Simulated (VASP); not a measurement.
ZnCu2, 3 atoms in the cell. Symmetry: P-3m1, No. 164, trigonal system. The conventional cell has a = 2.593 Å, b = 2.593 Å, c = 6.166 Å, α = 90.00°, β = 90.00°, γ = 120.00°. Within 3.4 Å of Zn (site symmetry -3m) lie 6 Cu at 2.56 Å and 6 Zn at 2.59 Å. Within 3.3 Å of Cu (site symmetry 3m) lie 9 Cu at 2.50 to 2.59 Å and 3 Zn at 2.56 Å. 

| Quantity | Value |
| --- | --- |
| Program | VASP 6.6.1 |
| Task | single point |
| Functional | PBEsol |
| Potentials or basis | VASP PAW PBE potentials, release 64 (Zn, Cu) |
| Cutoff | 600 eV |
| k mesh | 7 × 7 × 3 |
| Occupations | methfessel-paxton, width 0.05 eV |
| Spin | no spin polarisation |
| Dipole correction | no |
| Further INCAR settings | ALGO = Normal; EDIFF = 1e-06; NBANDS = 24 |

Potentials or basis: VASP PAW PBE potentials, release 64 (Zn, Cu).

Command:

```bash
$ cat potpaw_PBE.64/Zn/POTCAR potpaw_PBE.64/Cu/POTCAR > POTCAR
$ mpirun -np 1 vasp_std > vasp.out
```

Hardware: 1 thread of Intel(R) Xeon(R) Processor (Emerald Rapids) (shared host).

How long does it take, and how much memory?

Wall time 21 s on 1 thread of Intel(R) Xeon(R) Processor (Emerald Rapids), with other jobs on the host, peak memory 0.18 GiB. Counts: scf iterations 13, k points 20.
